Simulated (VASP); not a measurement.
Write the native input for VASP 6.6.1 that does the following.

- Task: single point
- Functional: PBE
- Potentials or basis: VASP PAW PBE potentials, release 64 (Pr_3, W_sv, I), 4f in core
- Cutoff: 500 eV
- k mesh: 4 × 4 × 4
- Occupations: gaussian, width 0.2 eV
- Spin: no spin polarisation
- Dipole correction: no
- Mended: yes
- Further INCAR settings: ALGO = Normal; EDIFF = 1e-06; NBANDS = 34

The structure of PrW2I2 lies in POSCAR:

```
PrW2I2
1.0
   -2.7535893912      2.7535893912      5.2652130656
    2.7535893912     -2.7535893912      5.2652130656
    2.7535893912      2.7535893912     -5.2652130656
Pr W I
1 2 2
Direct
    0.0000000000      0.0000000000      0.0000000000
    0.5000000000      0.0000000000      0.5000000000
    0.0000000000      0.5000000000      0.5000000000
    0.7500000000      0.2500000000      0.5000000000
    0.2500000000      0.7500000000      0.5000000000
```

The cell was built from a structure type or drawn by symmetry, and may not be a known phase.

One way to write it, as run:

INCAR

```
SYSTEM = PrW2I2
PREC = Accurate
ENCUT = 500
EDIFF = 1E-6
ISMEAR = 0
SIGMA = 0.2
LREAL = .False.
LASPH = .True.
NELM = 200
ALGO = Normal
ISIF = 2
LWAVE = .False.
LCHARG = .True.
GGA = PE
LELF = .True.
LVHAR = .True.
NBANDS = 34
GGA_COMPAT = .False.
LMAXMIX = 6
```

KPOINTS

```
Automatic mesh
0
Gamma
  4 4 4
  0 0 0
```

Potentials or basis: VASP PAW PBE potentials, release 64 (Pr_3, W_sv, I), 4f in core.

Launch:

```sh
$ cat potpaw_PBE.64/Pr_3/POTCAR potpaw_PBE.64/W_sv/POTCAR potpaw_PBE.64/I/POTCAR > POTCAR
$ mpirun -np 1 vasp_std > vasp.out
```

It gave:

* Pressure: 0.0 GPa
* Band gap on the k mesh: zero (an odd number of electrons rules out a gap without spin polarisation)

Caveat: spin-orbit coupling is left out, which moves the levels of the heavy elements; the 4f electrons are frozen in the core, so they carry no moment and show no levels; an odd number of electrons without spin polarisation forces a metal; a magnetic or distorted state may lie lower; the run has no spin polarisation.

Wall time 52 s on 1 thread of AMD EPYC 9R45 96-Core Processor (Zen 5), on a shared host, peak memory 0.32 GiB.
